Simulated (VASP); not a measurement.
# LaHfO: single point with PBE

Crystal: LaHfO.

```xyz
6
Lattice="3.7709 -4.2775 0.0000 3.7709 4.2775 0.0000 0.0000 0.0000 3.6884" Properties=species:S:1:pos:R:3 pbc="T T T"
La    3.7709    1.9961    0.0000
La    3.7709   -1.9961    0.0000
Hf    5.9140    0.0000    1.8442
Hf    1.6277    0.0000    1.8442
O     1.8854    2.1388    1.8442
O     1.8854   -2.1388    1.8442
```

```
Program                 : VASP 6.6.1
Task                    : single point
Functional              : PBE
Potentials or basis     : VASP PAW PBE potentials, release 64 (La, Hf_pv, O)
Cutoff                  : 520 eV
k mesh                  : 6 × 6 × 8
Occupations             : gaussian, width 0.1 eV
Spin                    : no spin polarisation
Dipole correction       : no
k mesh for the DOS      : 9 × 9 × 12
Occupations for the DOS : tetrahedron
Further INCAR settings  : ALGO = Normal; EDIFF = 1e-07
```

The valence electrons inside the program's atomic spheres are La 8.68; Hf 8.25; O 5.02.

Levels at points of the mesh, in eV from the Fermi level:
| k point | band 25 | band 26 | band 27 | band 28 | band 29 | band 30 |
| --- | --- | --- | --- | --- | --- | --- |
| (0.00, 0.00, 0.00) | -2.34 | 0.01 | 0.56 | 0.69 | 1.02 | 1.10 |
| (0.00, 0.00, 0.50) | -1.15 | -1.15 | -0.04 | 0.10 | 0.77 | 1.13 |

Run time: 14 min on 1 thread of Intel(R) Xeon(R) Platinum 8488C (Sapphire Rapids), on a shared host, peak memory 0.73 GiB.

Caveat: spin-orbit coupling is left out, which moves the levels of the heavy elements.
